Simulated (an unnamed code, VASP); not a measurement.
## PtSe2: VASP beside the unnamed code

```
Pt Se
1.0
     1.84570    1.06562    5.76071
    -1.84570    1.06562    5.76071
     0.00000   -2.13123    5.76071
Pt Se
1 2
Direct
  0.00000 0.00000 0.00000
  0.25678 0.25678 0.25678
  0.74322 0.74322 0.74322
```

Alike in both runs: task single point; functional r2SCAN; k mesh 6 × 6 × 6; no spin polarisation.

|  | VASP | unnamed code |
| --- | --- | --- |
| version | VASP 6.6.1 | unnamed code |
| potentials or method | VASP PAW PBE potentials, release 64 (Pt, Se) | plane waves, PAW |
| plane-wave cutoff (eV) | 520 | 500 |
| occupations | gaussian, width 0.01 eV | fixed |
| valence electrons in the cell | 22 | 50 |

```tsv
	VASP	unnamed code	unnamed code less VASP
gap on the k mesh at the Fermi level (eV)	0.83	0.84	+0.008
pressure (GPa)	1.3	1.3	-0.08
traceless stress, the component that is largest in VASP (GPa)	-0.14	-0.10	+0.039
rms of the force components (eV/Å)	0.006	0.012	+0.0056
```

VASP's potentials were made for PBE, not for r2SCAN. Atom by atom the forces differ by 0.006 eV/Å (rms over components). VASP's potentials hold 22 valence electrons a cell and the unnamed code's 50, so a difference there can come from the potentials and not from the codes.

Neither program's run includes spin-orbit coupling.

Run times:

- unnamed code: 4.6 s of wall time on 4 threads of an Arm Neoverse N1, started by `dft run input.yaml --threads 4 --pin off --max-ram 3686MiB --backend cpu --events-out ev --progress --plain --runs-dir out`.

Each time is that of a single run on a host shared with other jobs, which can slow it. A time includes anything else that the run computed. The unnamed code was a development build.
